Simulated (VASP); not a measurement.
# Ta5F2 (P4mm) in VASP: single point with PBE

Aim: the single point of Ta5F2 with PBE.

Everything below comes from runs of VASP 6.6.1. Logs are shortened: lines on timing, memory, paths and dates and some standing lists are left out, and cuts for length are marked.

## 1. The cell of the first run

Symmetry: P4mm, No. 99, tetragonal system. The conventional cell has a = 5.490 Å, b = 5.490 Å, c = 4.409 Å, α = 90.00°, β = 90.00°, γ = 90.00°. Ta (site symmetry m) has 2 F at 2.43 Å and 6 Ta at 2.70 to 3.06 Å within 3.2 Å. Within 3.7 Å of Ta (site symmetry 4mm) lie 8 Ta at 2.78 to 3.06 Å and 4 F at 2.90 Å. Within 3.2 Å of F (site symmetry 2mm) lie 6 Ta at 2.43 to 2.90 Å.

The cell was generated, and may not be a known phase.

## 2. Single point, PBE

INCAR

```
ALGO     = Normal         # electronic algorithm
EDIFF    = 1E-6           # SCF threshold, eV
ENCUT    = 600            # plane-wave cutoff, eV
GGA      = PE             # functional
GGA_COMPAT= False        
ISIF     = 2              # what is computed and relaxed
ISMEAR   = 0              # smearing method
LASPH    = True           # aspherical terms in the spheres
LCHARG   = False          # write CHGCAR
LREAL    = False          # projectors in reciprocal space
LWAVE    = False          # write WAVECAR
NBANDS   = 44             # bands
NELM     = 120            # most SCF steps
PREC     = Accurate       # precision mode
SIGMA    = 0.2            # smearing width, eV
```

KPOINTS

```
k-points
0
Gamma
  3 3 3
```

POSCAR

```
Ta5F2
1.0
    5.4901794318      0.0000000000      0.0000000000
    0.0000000000      5.4901794318      0.0000000000
    0.0000000000      0.0000000000      4.4094447530
Ta F
5 2
Direct
    0.2539916713      0.2539916713      0.4640955296
    0.7460083287      0.7460083287      0.4640955296
    0.7460083287      0.2539916713      0.4640955296
    0.2539916713      0.7460083287      0.4640955296
    0.5000000000      0.5000000000      0.9219828637
    0.5000000000      0.0000000000      0.1332528090
    0.0000000000      0.5000000000      0.1332528090
```

Potentials or basis: VASP PAW PBE potentials, release 64 (Ta_pv, F).

The run is started by

```
> cat potpaw_PBE.64/Ta_pv/POTCAR potpaw_PBE.64/F/POTCAR > POTCAR
> mpirun -np 1 vasp_std > vasp.out
```

OUTCAR:

```text
EDIFF = 1E-6
   ENCUT = 600
   GGA = PE
   ISIF = 2
   ISMEAR = 0
   LASPH = True
   LREAL = False
   NELM = 120
   PREC = Accurate

 ion  position               nearest neighbor table
   1  0.254  0.254  0.464-   6 2.43   7 2.43   3 2.70   4 2.70   5 2.78   4 2.79   3 2.79   5 3.06

   2  0.746  0.746  0.464-   6 2.43   7 2.43   3 2.70   4 2.70   5 2.78   3 2.79   4 2.79   5 3.06

   3  0.746  0.254  0.464-   6 2.43   7 2.43   1 2.70   2 2.70   5 2.78   1 2.79   2 2.79   5 3.06

   4  0.254  0.746  0.464-   6 2.43   7 2.43   1 2.70   2 2.70   5 2.78   1 2.79   2 2.79   5 3.06

   5  0.500  0.500  0.922-   1 2.78   2 2.78   3 2.78   4 2.78   1 3.06   2 3.06   3 3.06   4 3.06

   6  0.500  0.000  0.133-   1 2.43   2 2.43   3 2.43   4 2.43
   7  0.000  0.500  0.133-   1 2.43   2 2.43   3 2.43   4 2.43

  LATTYP: Found a simple tetragonal cell.
 ALAT       =     5.4901794318
 C/A-ratio  =     0.8031513009

  Lattice vectors:

 A1 = (   5.4901794318,   0.0000000000,   0.0000000000)
 A2 = (   0.0000000000,   5.4901794318,   0.0000000000)
 A3 = (   0.0000000000,   0.0000000000,   4.4094447530)

Analysis of symmetry for initial positions (statically):
=====================================================================
 Subroutine PRICEL returns:
 Original cell was already a primitive cell.

 Routine SETGRP: Setting up the symmetry group for a
 simple tetragonal supercell.

 Subroutine GETGRP returns: Found  8 space group operations
 (whereof  8 operations were pure point group operations)
 out of a pool of 16 trial point group operations.

The static configuration has the point symmetry C_4v.

Analysis of symmetry for dynamics (positions and initial velocities):
=====================================================================
 Subroutine PRICEL returns:
 Original cell was already a primitive cell.

 Routine SETGRP: Setting up the symmetry group for a
 simple tetragonal supercell.

 Subroutine GETGRP returns: Found  8 space group operations
 (whereof  8 operations were pure point group operations)
 out of a pool of 16 trial point group operations.

The dynamic configuration has the point symmetry C_4v.

 Subroutine INISYM returns: Found  8 space group operations
 (whereof  8 operations are pure point group operations),
[... 86 lines left out ...]
   NELM   =    120;   NELMIN=  2; NELMDL= -5     # of ELM steps
   EDIFF  = 0.1E-05   stopping-criterion for ELM
   LREAL  =      F    real-space projection
   EDIFFG = 0.1E-04   stopping-criterion for IOM
   NSW    =      0    number of steps for IOM
   IBRION =     -1    ionic relax: 0-MD 1-quasi-New 2-CG
   NFREE  =      0    steps in history (QN), initial steepest desc. (CG)
   ISIF   =      2    stress and relaxation
   ISYM   =      2    0-nonsym 1-usesym 2-fastsym
   POTIM  = 0.5000    time-step for ionic-motion
   TEBEG  =    0.0;   TEEND  =   0.0 temperature during run
   PSTRESS=    0.0 pullay stress
   NELECT =      69.0000    total number of electrons
   NUPDOWN=      -1.0000    fix difference up-down
   EMIN   =  10.00;   EMAX   =-10.00  energy-range for DOS
   EFERMI =   0.00;   METHOD = LEGACY
   ISMEAR =     0;   SIGMA  =   0.20  broadening in eV -4-tet -1-fermi 0-gaus
   EFERMI_NEDOS =   21; number of points for ismear=-14 and -15
   IALGO  =     38    algorithm
   IMIX   =      4    mixing-type and parameters
     AMIX     =   0.40;   BMIX     =  1.00
     AMIX_MAG =   1.60;   BMIX_MAG =  1.00
  volume/ion in A,a.u.               =      18.99       128.13
  Fermi-wavevector in a.u.,A,eV,Ry     =   1.315746  2.486400 23.554252  1.731189
  Thomas-Fermi vector in A             =   2.445907
   LORBIT       =      0    0 simple, 1 ext, 2 COOP (PROOUT), +10 PAW based schemes
   GGA     = PE    functional components
   LHFCALC =     F    Hartree Fock is set to
   AEXX    =    0.0000 exact exchange contribution
   IVDW    =     0    specifies the selected vdW correction
   LEPSILON=     F    determine dielectric tensor
   LRPA    =     F    only Hartree local field effects (RPA)
 non-spin polarized calculation
 Gauss-broadening in eV      SIGMA  =   0.20
  energy-cutoff  :      600.00
  volume of cell :      132.91
 maximum number of plane-waves:      4444
 NGX is ok and might be reduce to    48

 number of electron      68.9999998 magnetization

 Free energy of the ion-electron system (eV)
  ---------------------------------------------------
  ext. energy  EPLUGINS =         0.00000000
  ---------------------------------------------------
  free energy    TOTEN  =       -59.79061628 eV

  energy without entropy =      -59.61501719  energy(sigma->0) =      -59.70281674

 E-fermi :   3.7131     XC(G=0): -10.9695

 val. band max:        3.7064186185   @ k =   0.3333   0.3333   0.3333
 cond. band min:       3.7478700250   @ k =   0.3333   0.0000   0.3333
 fundamental gap:      0.0414514066
 Fermi energy:         3.7130875710

 k-point     1 :       0.0000    0.0000    0.0000
  band No.  band energies     occupation
      1     -31.1996      2.00000
      2     -31.0778      2.00000
      3     -30.9874      2.00000
      4     -30.9874      2.00000
      5     -30.8847      2.00000
      6     -30.6153      2.00000
[... 271 lines left out ...]
     43       6.2611      0.00000
     44       6.6828      0.00000

------------------------ aborting loop because EDIFF is reached ----------------------------------------

  FORCE on cell =-STRESS in cart. coord.  units (eV):
  Direction    XX          YY          ZZ          XY          YZ          ZX
  --------------------------------------------------------------------------------------
  -------------------------------------------------------------------------------------
  Total        0.6414220      0.6414220      0.1552948      0.0000000      0.0000000      0.0000000
  in kB        7.7321002      7.7321002      1.8720202      0.0000000      0.0000000      0.0000000
  external PRESSURE =       5.7787402 kB  Pullay stress =       0.0000000 kB

 VOLUME and BASIS-vectors are now :
 -----------------------------------------------------------------------------
  energy-cutoff  :      600.00
  volume of cell :      132.91
      direct lattice vectors                 reciprocal lattice vectors
     5.490179432  0.000000000  0.000000000     0.182143409  0.000000000  0.000000000
     0.000000000  5.490179432  0.000000000     0.000000000  0.182143409  0.000000000
     0.000000000  0.000000000  4.409444753     0.000000000  0.000000000  0.226785923

 POSITION                                       TOTAL-FORCE (eV/Angst)
 -----------------------------------------------------------------------------------
      1.39446      1.39446      2.04640        -0.007966     -0.007966      0.018638
      4.09572      4.09572      2.04640         0.007966      0.007966      0.018638
      4.09572      1.39446      2.04640         0.007966     -0.007966      0.018638
      1.39446      4.09572      2.04640        -0.007966      0.007966      0.018638
      2.74509      2.74509      4.06543         0.000000      0.000000      0.016964
      2.74509      0.00000      0.58757         0.000000     -0.000000     -0.045758
      0.00000      2.74509      0.58757         0.000000     -0.000000     -0.045758
 -----------------------------------------------------------------------------------
    total drift:                                0.000000      0.000000     -0.000023

  FREE ENERGIE OF THE ION-ELECTRON SYSTEM (eV)
  ---------------------------------------------------
  free  energy   TOTEN  =       -59.7906162814 eV

  energy  without entropy=      -59.6150171947  energy(sigma->0) =      -59.70281674
```

OSZICAR:

```text
N       E                     dE             d eps       ncg     rms          rms(c)
DAV:   1     0.772597624940E+03    0.77260E+03   -0.41312E+04   528   0.176E+03
DAV:   2    -0.131062123293E+02   -0.78570E+03   -0.76328E+03   600   0.505E+02
DAV:   3    -0.621976676336E+02   -0.49091E+02   -0.48032E+02   684   0.113E+02
DAV:   4    -0.632185270568E+02   -0.10209E+01   -0.10120E+01   640   0.166E+01
DAV:   5    -0.632463151341E+02   -0.27788E-01   -0.27719E-01   692   0.224E+00    0.252E+01
DAV:   6    -0.603234276122E+02    0.29229E+01   -0.10449E+01   616   0.176E+01    0.127E+01
DAV:   7    -0.601322535336E+02    0.19117E+00   -0.52063E+00   688   0.103E+01    0.584E+00
DAV:   8    -0.598639040020E+02    0.26835E+00   -0.31270E+00   664   0.875E+00    0.243E+00
DAV:   9    -0.597922792256E+02    0.71625E-01   -0.43246E-01   672   0.290E+00    0.854E-01
DAV:  10    -0.597903745905E+02    0.19046E-02   -0.24369E-02   628   0.786E-01    0.313E-01
DAV:  11    -0.597905039181E+02   -0.12933E-03   -0.21151E-03   640   0.236E-01    0.113E-01
DAV:  12    -0.597906158967E+02   -0.11198E-03   -0.24465E-04   688   0.831E-02    0.311E-02
DAV:  13    -0.597906168937E+02   -0.99700E-06   -0.32924E-05   604   0.292E-02    0.781E-03
DAV:  14    -0.597906162814E+02    0.61230E-06   -0.59820E-06   568   0.114E-02
   1 F= -.59790616E+02 E0= -.59702817E+02  d E =-.175599E+00
```

Wall time 48 s (1 thread of Intel Xeon 8481C, shared host); peak memory 0.28 GiB.

What came out:

```yaml
Free_energy: -59.7906 eV
Pressure: 0.6 GPa
Largest_force: 0.046 eV/Å
Band_gap_on_the_k_mesh: zero (an odd number of electrons rules out a gap without spin polarisation)
```

Forces in eV/Å, atoms in the order of the input:
```
Ta  -0.008 -0.008  0.019
Ta   0.008  0.008  0.019
Ta   0.008 -0.008  0.019
Ta  -0.008  0.008  0.019
Ta   0.000  0.000  0.017
F    0.000  0.000 -0.046
F    0.000  0.000 -0.046
```

Caveat: the k points lie up to 0.47 Å⁻¹ apart, too coarse for converged energies and pressures of a metal; spin-orbit coupling is left out, which moves the levels of the heavy elements.

The gap in the log of VASP goes by the Fermi energy; the results here count the filled bands.